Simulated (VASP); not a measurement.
# CmGe3 (I4/mmm) in VASP: a series of runs

Runs on CmGe3. Level: PBEsol. Tasks: relaxation of shape and atoms at fixed volume, single point.

All numbers are computed with VASP 6.6.1; they aren't measurements. Logs are shortened: lines on timing, memory, paths and dates and some standing lists are left out, and cuts for length are marked.

### 1 The cell of the first run

Symmetry: I4/mmm, No. 139, tetragonal system. The conventional cell has a = 4.110 Å, b = 4.110 Å, c = 9.154 Å, α = 90.00°, β = 90.00°, γ = 90.00°. Cm (site symmetry 4/mmm) has 12 Ge at 2.91 to 3.08 Å within 3.8 Å. Ge (site symmetry 4/mmm) has 4 Cm at 2.91 Å and 8 Ge at 3.08 Å within 3.8 Å. Within 3.8 Å of Ge (site symmetry -4m2) lie 8 Ge at 2.91 to 3.08 Å and 4 Cm at 3.08 Å.

### 2 Relaxation of shape and atoms at fixed volume, PBEsol, collinear spin (19.33 Å³/atom)

INCAR

```
  PREC = Accurate
  ENCUT = 600
  EDIFF = 1E-6
  ISMEAR = 0
  SIGMA = 0.05
  LREAL = F
  LASPH = T
  NELM = 150
  ALGO = Normal
  ISIF = 4
  LWAVE = F
  LCHARG = F
  ISPIN = 2
  MAGMOM = 7.09 0 0 0
  LORBIT = 11
  LMAXMIX = 6
  GGA = PS
  IBRION = 2
  NSW = 60
  EDIFFG = -0.04
```

KPOINTS

```
regular mesh
0
Gamma
  6 6 6
```

POSCAR

```
CmGe3
1.0
   -2.0548146828      2.0548146828      4.5769841335
    2.0548146828     -2.0548146828      4.5769841335
    2.0548146828      2.0548146828     -4.5769841335
Cm Ge
1 3
Direct
    0.0000000000      0.0000000000      0.0000000000
    0.5000000000      0.5000000000      0.0000000000
    0.7500000000      0.2500000000      0.5000000000
    0.2500000000      0.7500000000      0.5000000000
```

Potentials or basis: VASP PAW PBE potentials, release 64 (Cm, Ge_d).

Run with:

```sh
$ cat potpaw_PBE.64/Cm/POTCAR potpaw_PBE.64/Ge_d/POTCAR > POTCAR
$ mpirun -np 1 vasp_std > vasp.out
```

OUTCAR:

```text
PREC = Accurate
   ENCUT = 600
   EDIFF = 1E-6
   ISMEAR = 0
   LREAL = F
   LASPH = T
   NELM = 150
   ISIF = 4
   ISPIN = 2
   LORBIT = 11
   GGA = PS
   IBRION = 2
   NSW = 60
   EDIFFG = -0.04

 ion  position               nearest neighbor table
   1  0.000  0.000  0.000-   2 2.91   2 2.91   2 2.91   2 2.91   4 3.08   3 3.08   4 3.08   4 3.08
                             3 3.08   3 3.08   4 3.08   3 3.08
   2  0.500  0.500  0.000-   1 2.91   1 2.91   1 2.91   1 2.91
   3  0.750  0.250  0.500-   4 2.91   4 2.91   4 2.91   4 2.91   1 3.08   1 3.08   1 3.08   1 3.08

   4  0.250  0.750  0.500-   3 2.91   3 2.91   3 2.91   3 2.91   1 3.08   1 3.08   1 3.08   1 3.08

  LATTYP: Found a body centered tetragonal cell.
 ALAT       =     4.1096293656
 C/A-ratio  =     2.2274437553

  Lattice vectors:

 A1 = (  -2.0548146828,   2.0548146828,   4.5769841335)
 A2 = (   2.0548146828,  -2.0548146828,   4.5769841335)
 A3 = (   2.0548146828,   2.0548146828,  -4.5769841335)

Analysis of symmetry for initial positions (statically):
=====================================================================
 Subroutine PRICEL returns:
 Original cell was already a primitive cell.

 Routine SETGRP: Setting up the symmetry group for a
 body centered tetragonal supercell.

 Subroutine GETGRP returns: Found 16 space group operations
 (whereof 16 operations were pure point group operations)
 out of a pool of 16 trial point group operations.

The static configuration has the point symmetry D_4h.

Analysis of symmetry for dynamics (positions and initial velocities):
=====================================================================
 Subroutine PRICEL returns:
 Original cell was already a primitive cell.

 Routine SETGRP: Setting up the symmetry group for a
 body centered tetragonal supercell.

 Subroutine GETGRP returns: Found 16 space group operations
 (whereof 16 operations were pure point group operations)
 out of a pool of 16 trial point group operations.

The dynamic configuration has the point symmetry D_4h.

Analysis of structural, dynamic, and magnetic symmetry:
=====================================================================
 Subroutine PRICEL returns:
 Original cell was already a primitive cell.

 Routine SETGRP: Setting up the symmetry group for a
 body centered tetragonal supercell.

 Subroutine GETGRP returns: Found 16 space group operations
 (whereof 16 operations were pure point group operations)
 out of a pool of 16 trial point group operations.

The overall configuration has the point symmetry D_4h.

 Subroutine INISYM returns: Found 16 space group operations
 (whereof 16 operations are pure point group operations),
 and found     1 'primitive' translations

----------------------------------------------------------------------------------------

                                     Primitive cell

  volume of cell :      77.3009

  direct lattice vectors                    reciprocal lattice vectors
    -2.054814683  2.054814683  4.576984133     0.000000000  0.243330946  0.109242240
     2.054814683 -2.054814683  4.576984133     0.243330946  0.000000000  0.109242240
     2.054814683  2.054814683 -4.576984133     0.243330946  0.243330946  0.000000000

  length of vectors
     5.421559787  5.421559787  5.421559787     0.266727982  0.266727982  0.344121924

  position of ions in fractional coordinates (direct lattice)
     0.000000000  0.000000000  0.000000000
     0.500000000  0.500000000  0.000000000
     0.750000000  0.250000000  0.500000000
     0.250000000  0.750000000  0.500000000

  ion indices of the primitive-cell ions
   primitive index   ion index
                 1           1
                 2           2
                 3           3
                 4           4

----------------------------------------------------------------------------------------

 KPOINTS: regular mesh

Automatic generation of k-mesh.
 Grid dimensions read from file:
 generate k-points for:    6    6    6

 Generating k-lattice:

  Cartesian coordinates                     Fractional coordinates (reciprocal lattice)
     0.000000000  0.040555158  0.018207040     0.166666667 -0.000000000  0.000000000
     0.040555158  0.000000000  0.018207040    -0.000000000  0.166666667  0.000000000
     0.040555158  0.040555158  0.000000000     0.000000000  0.000000000  0.166666667

  Length of vectors
     0.044454664  0.044454664  0.057353654

  Shift w.r.t. Gamma in fractional coordinates (k-lattice)
     0.000000000  0.000000000  0.000000000

 Subroutine IBZKPT returns following result:
 ===========================================

 Found     30 irreducible k-points:

 Following reciprocal coordinates:
            Coordinates               Weight
  0.000000  0.000000  0.000000      1.000000
  0.166667 -0.000000  0.000000      8.000000
  0.333333 -0.000000  0.000000      8.000000
  0.500000  0.000000 -0.000000      4.000000
  0.166667  0.166667  0.000000      8.000000
[... 32 lines left out ...]
   TEBEG  =    0.0;   TEEND  =   0.0 temperature during run
   PSTRESS=    0.0 pullay stress
   NELECT =      60.0000    total number of electrons
   NUPDOWN=      -1.0000    fix difference up-down
   EMIN   =  10.00;   EMAX   =-10.00  energy-range for DOS
[... 5 lines left out ...]
     AMIX     =   0.40;   BMIX     =  1.00
     AMIX_MAG =   1.60;   BMIX_MAG =  1.00
  volume/ion in A,a.u.               =      19.33       130.41
  Fermi-wavevector in a.u.,A,eV,Ry     =   1.504517  2.843124 30.797746  2.263570
  Thomas-Fermi vector in A             =   2.615486
   LORBIT       =     11    0 simple, 1 ext, 2 COOP (PROOUT), +10 PAW based schemes
   GGA     = PS    functional components
   LHFCALC =     F    Hartree Fock is set to
   AEXX    =    0.0000 exact exchange contribution
   IVDW    =     0    specifies the selected vdW correction
   LEPSILON=     F    determine dielectric tensor
   LRPA    =     F    only Hartree local field effects (RPA)
 conjugate gradient relaxation of ions
 spin polarized calculation
 Gauss-broadening in eV      SIGMA  =   0.05
  energy-cutoff  :      600.00
  volume of cell :       77.30
 maximum number of plane-waves:      2593
 NGX is ok and might be reduce to    48
   NGX = 21   NGY = 21   NGZ = 21

 number of electron      59.9999999 magnetization       0.7959621

 number of electron      59.9999999 magnetization      -6.4426351

 Free energy of the ion-electron system (eV)
  ---------------------------------------------------
  ext. energy  EPLUGINS =         0.00000000
  ---------------------------------------------------
  free energy    TOTEN  =       -34.38356468 eV

  energy without entropy =      -34.37962113  energy(sigma->0) =      -34.38159291

 E-fermi :   8.7990     XC(G=0): -11.9432

 val. band max:        8.7958030987   @ k =  -0.3333  -0.3333   0.3333
 cond. band min:       8.7995119214   @ k =   0.5000   0.5000   0.3333
 fundamental gap:      0.0037088227
 Fermi energy:         8.7989928366

 spin component 1

 k-point     1 :       0.0000    0.0000    0.0000
  band No.  band energies     occupation
      1     -39.2975      1.00000
      2     -15.8184      1.00000
      3     -15.7841      1.00000
      4     -15.7841      1.00000
      5     -15.7826      1.00000
      6     -15.7384      1.00000
[... 32 lines left out ...]
     39      14.9130      0.00000
[... 988 lines left out ...]
     39      13.8360      0.00000
     40      14.0576      0.00000

 [... further k-points ...]

 spin component 2

 k-point     1 :       0.0000    0.0000    0.0000
  band No.  band energies     occupation
      1     -42.7614      1.00000
      2     -15.8048      1.00000
      3     -15.7741      1.00000
      4     -15.7683      1.00000
      5     -15.7683      1.00000
      6     -15.7369      1.00000
[... 32 lines left out ...]
     39      14.1844      0.00000
[... 988 lines left out ...]
     39      13.3486      0.00000
     40      13.6626      0.00000

 [... further k-points ...]

------------------------ aborting loop because EDIFF is reached ----------------------------------------

  FORCE on cell =-STRESS in cart. coord.  units (eV):
  Direction    XX          YY          ZZ          XY          YZ          ZX
  --------------------------------------------------------------------------------------
  -------------------------------------------------------------------------------------
  Total       -0.4907116     -0.4907116     -0.3538359      0.0000000      0.0000000      0.0000000
  in kB      -10.1707304    -10.1707304     -7.3337779      0.0000000      0.0000000      0.0000000
  external PRESSURE =      -9.2250796 kB  Pullay stress =       0.0000000 kB

 VOLUME and BASIS-vectors are now :
 -----------------------------------------------------------------------------
  energy-cutoff  :      600.00
  volume of cell :       77.30
      direct lattice vectors                 reciprocal lattice vectors
    -2.054814683  2.054814683  4.576984133     0.000000000  0.243330946  0.109242240
     2.054814683 -2.054814683  4.576984133     0.243330946  0.000000000  0.109242240
     2.054814683  2.054814683 -4.576984133     0.243330946  0.243330946  0.000000000

 POSITION                                       TOTAL-FORCE (eV/Angst)
 -----------------------------------------------------------------------------------
      0.00000      0.00000      0.00000        -0.000000     -0.000000      0.000000
      0.00000      0.00000      4.57698        -0.000000     -0.000000      0.000000
      0.00000      2.05481      2.28849         0.000000      0.000000     -0.000000
      2.05481      0.00000      2.28849        -0.000000      0.000000      0.000000
 -----------------------------------------------------------------------------------
    total drift:                                0.000000     -0.000000      0.000000

  FREE ENERGIE OF THE ION-ELECTRON SYSTEM (eV)
  ---------------------------------------------------
  free  energy   TOTEN  =       -34.3835646792 eV

  energy  without entropy=      -34.3796211315  energy(sigma->0) =      -34.38159291

 reached required accuracy - stopping structural energy minimisation

 total charge

# of ion       s       p       d       f       tot
--------------------------------------------------
    1        2.168   6.216   0.972   7.030  16.386
    2        1.226   1.052  10.025   0.000  12.303
    3        1.192   1.056  10.018   0.000  12.265
    4        1.192   1.056  10.018   0.000  12.265
--------------------------------------------------
tot          5.777   9.379  31.032   7.030  53.219

 magnetization (x)

# of ion       s       p       d       f       tot
--------------------------------------------------
    1       -0.021   0.095  -0.147  -6.361  -6.434
    2        0.016   0.060  -0.001   0.000   0.075
    3        0.009   0.033  -0.003   0.000   0.038
    4        0.009   0.033  -0.003   0.000   0.038
--------------------------------------------------
tot          0.013   0.220  -0.154  -6.361  -6.282
```

Wall time 21 min (1 thread of Intel Xeon 6975P-C (Granite Rapids), shared host); peak memory 0.56 GiB.

Results:

* Free energy: -34.3836 eV
* Pressure after relaxing: -0.9 GPa
* Net moment: -6.44 μB per cell
* Site moments: Cm -6.43; Ge +0.07, +0.04 (each value once) μB
* Valence electrons inside the program's atomic spheres: Cm 16.39; Ge 12.30, 12.27 (each value once)

Stress tensor (GPa, compression positive):
```
-1.02  0.00  0.00
 0.00 -1.02  0.00
 0.00  0.00 -0.73
```

Final structure:
```cif
data_structure
_symmetry_space_group_name_H-M 'P 1'
_symmetry_Int_Tables_number 1
_cell_length_a 5.4216
_cell_length_b 5.4216
_cell_length_c 5.4216
_cell_angle_alpha 135.455
_cell_angle_beta 135.455
_cell_angle_gamma 64.823
_cell_volume 77.30
loop_
_atom_site_label
_atom_site_type_symbol
_atom_site_fract_x
_atom_site_fract_y
_atom_site_fract_z
_atom_site_occupancy
Cm1 Cm 0.00000 0.00000 0.00000 1
Ge1 Ge 0.50000 0.50000 0.00000 1
Ge2 Ge 0.75000 0.25000 0.50000 1
Ge3 Ge 0.25000 0.75000 0.50000 1
```

Levels at points of the mesh, in eV from the Fermi level:
Spin up:
| k point | band 23 | band 24 | band 25 | band 26 | band 27 | band 28 | band 29 | band 30 | band 31 | band 32 |
| --- | --- | --- | --- | --- | --- | --- | --- | --- | --- | --- |
| (0.00, 0.00, 0.00) | -3.71 | -2.84 | -2.84 | -1.99 | -0.59 | -0.59 | 1.22 | 1.22 | 1.29 | 1.43 |
| (0.50, 0.00, 0.00) | -4.77 | -2.47 | -0.60 | -0.31 | -0.29 | 0.12 | 0.34 | 0.39 | 1.17 | 1.18 |
| (0.50, 0.50, 0.00) | -4.88 | -3.93 | -2.58 | -2.01 | -0.07 | 0.85 | 0.91 | 1.17 | 1.22 | 1.26 |
| (0.50, 0.50, 0.50) | -2.65 | -2.65 | -0.95 | 0.09 | 0.21 | 0.21 | 0.76 | 1.23 | 1.70 | 1.70 |
Spin down:
```csv
k point,band 29,band 30,band 31,band 32,band 33,band 34,band 35,band 36,band 37,band 38
"(0.00, 0.00, 0.00)",-2.32,-2.28,-2.28,-1.91,-1.83,0.98,0.98,2.26,2.88,3.32
"(0.50, 0.00, 0.00)",-2.28,-2.24,-2.13,-1.05,-0.03,0.11,0.65,0.72,1.87,3.18
"(0.50, 0.50, 0.00)",-2.32,-2.31,-2.26,-2.24,-2.11,1.07,2.01,3.17,4.20,4.65
"(0.50, 0.50, 0.50)",-2.33,-1.50,-1.50,-1.36,1.48,1.48,1.70,2.49,2.51,2.77
```

Caveat: the magnetic or orbital state may not be the lowest; the PAW data sets were made with another functional, which shifts forces and pressure a little; spin-orbit coupling is left out, which moves the levels of the heavy elements.

### 3 Single point, PBEsol, collinear spin

This run uses another cell than the first one, of 22.54 Å³/atom.

INCAR

```
ALGO = Normal ; EDIFF = 1E-6
ENCUT = 520 ; GGA = PS
ISIF = 2 ; ISMEAR = 0
ISPIN = 2 ; LASPH = T
LCHARG = F ; LMAXMIX = 6
LORBIT = 11 ; LREAL = F
LWAVE = F ; MAGMOM = 7 0 0 0
NBANDS = 42 ; NELM = 150
PREC = Accurate ; SIGMA = 0.05
```

KPOINTS

```
k-points
0
Gamma
  6 6 6
```

POSCAR

```
CmGe3
1.0
   -2.1629628240      2.1629628240      4.8178780352
    2.1629628240     -2.1629628240      4.8178780352
    2.1629628240      2.1629628240     -4.8178780352
Cm Ge
1 3
Direct
    0.0000000000      0.0000000000      0.0000000000
    0.5000000000      0.5000000000      0.0000000000
    0.7500000000      0.2500000000      0.5000000000
    0.2500000000      0.7500000000      0.5000000000
```

Potentials or basis: VASP PAW PBE potentials, release 64 (Cm, Ge_d).

Run with:

```sh
$ cat potpaw_PBE.64/Cm/POTCAR potpaw_PBE.64/Ge_d/POTCAR > POTCAR
$ mpirun -np 1 vasp_std > vasp.out
```

Wall time 29 min (1 thread of Intel Xeon Platinum 8488C (Sapphire Rapids), shared host); peak memory 0.44 GiB.

It converged, with:

* Free energy: -33.9322 eV
* Pressure: -9.3 GPa
* Net moment: -6.58 μB per cell
* Site moments: Cm -6.57; Ge +0.07, +0.04 (each value once) μB
* Valence electrons inside the program's atomic spheres: Cm 16.15; Ge 12.20, 12.16 (each value once)

Stress tensor (GPa, compression positive):
```
-9.38  0.00  0.00
 0.00 -9.38  0.00
 0.00  0.00 -9.26
```

Levels at points of the mesh, in eV from the Fermi level:
Spin up:
| k point | band 24 | band 25 | band 26 | band 27 | band 28 | band 29 | band 30 | band 31 |
| --- | --- | --- | --- | --- | --- | --- | --- | --- |
| (0.00, 0.00, 0.00) | -2.28 | -2.28 | -1.47 | -0.44 | -0.44 | 1.12 | 1.12 | 1.19 |
| (0.50, 0.00, 0.00) | -1.99 | -0.31 | -0.23 | -0.18 | -0.10 | 0.38 | 0.54 | 1.09 |
| (0.50, 0.50, 0.00) | -3.45 | -2.48 | -1.55 | -0.14 | 0.83 | 0.88 | 1.10 | 1.13 |
| (0.50, 0.50, 0.50) | -2.27 | -1.01 | 0.24 | 0.31 | 0.31 | 0.77 | 1.15 | 1.48 |
Spin down:
| k point | band 30 | band 31 | band 32 | band 33 | band 34 | band 35 | band 36 | band 37 |
| --- | --- | --- | --- | --- | --- | --- | --- | --- |
| (0.00, 0.00, 0.00) | -2.42 | -2.24 | -2.12 | -1.79 | 0.70 | 0.70 | 2.17 | 2.66 |
| (0.50, 0.00, 0.00) | -2.38 | -2.18 | -0.71 | -0.22 | 0.15 | 0.37 | 0.61 | 1.54 |
| (0.50, 0.50, 0.00) | -2.48 | -2.40 | -2.33 | -1.81 | 0.56 | 1.79 | 2.60 | 3.73 |
| (0.50, 0.50, 0.50) | -1.63 | -1.63 | -1.35 | 1.37 | 1.52 | 1.52 | 2.10 | 2.35 |

Caveat: the magnetic or orbital state may not be the lowest; the cell stands under tension; the PAW data sets were made with another functional, which shifts forces and pressure a little; spin-orbit coupling is left out, which moves the levels of the heavy elements.

### 4 Single point, PBEsol, collinear spin (19.33 Å³/atom)

INCAR

```
PREC = Accurate ; ENCUT = 520
EDIFF = 1E-6 ; ISMEAR = 0
SIGMA = 0.05 ; LREAL = F
LASPH = T ; NELM = 150
ALGO = Normal ; ISIF = 2
LWAVE = F ; LCHARG = F
ISPIN = 2 ; MAGMOM = 7.09 0 0 0
LORBIT = 11 ; LMAXMIX = 6
GGA = PS ; NBANDS = 42
```

KPOINTS

```
Automatic mesh
0
Gamma
  6 6 6
```

POSCAR

```
CmGe3
1.0
   -2.0548146828      2.0548146828      4.5769841335
    2.0548146828     -2.0548146828      4.5769841335
    2.0548146828      2.0548146828     -4.5769841335
Cm Ge
1 3
Direct
    0.0000000000      0.0000000000      0.0000000000
    0.5000000000      0.5000000000      0.0000000000
    0.7500000000      0.2500000000      0.5000000000
    0.2500000000      0.7500000000      0.5000000000
```

Run with:

```sh
$ cat potpaw_PBE.64/Cm/POTCAR potpaw_PBE.64/Ge_d/POTCAR > POTCAR
$ mpirun -np 1 vasp_std > vasp.out
```

Run time: 28 min. Hardware: 1 thread of Intel Xeon Platinum 8488C (Sapphire Rapids), shared host; peak memory 0.42 GiB.

It converged, with:

| Property | Result |
| --- | --- |
| Free energy | -34.3822 eV |
| Pressure | -1.0 GPa |
| Net moment | -6.44 μB per cell |
| Site moments | Cm -6.43; Ge +0.07, +0.04 (each value once) μB |
| Valence electrons inside the program's atomic spheres | Cm 16.39; Ge 12.30, 12.27 (each value once) |

Stress tensor (GPa, compression positive):
```
-1.06  0.00  0.00
 0.00 -1.06  0.00
 0.00  0.00 -0.78
```

Levels at points of the mesh, in eV from the Fermi level:
Spin up:
```
           k point  band 23  band 24  band 25  band 26  band 27  band 28  band 29  band 30  band 31  band 32
(0.00, 0.00, 0.00)    -3.71    -2.84    -2.84    -1.99    -0.59    -0.59     1.22     1.22     1.29     1.43
(0.50, 0.00, 0.00)    -4.77    -2.47    -0.60    -0.31    -0.29     0.12     0.34     0.39     1.17     1.18
(0.50, 0.50, 0.00)    -4.88    -3.93    -2.58    -2.01    -0.07     0.85     0.91     1.17     1.22     1.26
(0.50, 0.50, 0.50)    -2.65    -2.65    -0.95     0.09     0.21     0.21     0.76     1.23     1.70     1.70
```
Spin down:
```
           k point  band 29  band 30  band 31  band 32  band 33  band 34  band 35  band 36  band 37  band 38
(0.00, 0.00, 0.00)    -2.32    -2.28    -2.28    -1.92    -1.83     0.98     0.98     2.26     2.88     3.32
(0.50, 0.00, 0.00)    -2.28    -2.24    -2.13    -1.05    -0.03     0.11     0.65     0.72     1.87     3.18
(0.50, 0.50, 0.00)    -2.32    -2.31    -2.26    -2.24    -2.11     1.07     2.01     3.17     4.20     4.65
(0.50, 0.50, 0.50)    -2.33    -1.50    -1.50    -1.36     1.48     1.48     1.70     2.49     2.51     2.77
```

Caveat: the magnetic or orbital state may not be the lowest; the PAW data sets were made with another functional, which shifts forces and pressure a little; spin-orbit coupling is left out, which moves the levels of the heavy elements.

### 5 The runs side by side

| task | cell | cutoff (eV) | gap on the mesh (eV) | pressure (GPa) | moment (μB) |
| --- | --- | --- | --- | --- | --- |
| relaxation of shape and atoms at fixed volume | relaxed from a = 5.422 Å, angles 135.5, 135.5, 64.8°, 4 atoms | 600 | none | -0.9 | 6.44 |
| single point | a = 5.707 Å, angles 135.5, 135.5, 64.8°, 4 atoms | 520 | none | -9.3 | 6.58 |
| single point | a = 5.422 Å, angles 135.5, 135.5, 64.8°, 4 atoms | 520 | none | -1.0 | 6.44 |

Alike in all rows: level PBEsol; potentials or basis VASP PAW PBE potentials, release 64 (Cm, Ge_d); spin collinear; k mesh 6 × 6 × 6; smearing gaussian 0.05 eV.

Caveats: the magnetic or orbital state may not be the lowest; the PAW data sets were made with another functional, which shifts forces and pressure a little; spin-orbit coupling is left out, which moves the levels of the heavy elements; the cell stands under tension (at least some runs).

Absolute energies hang on the potentials; compare differences alone.
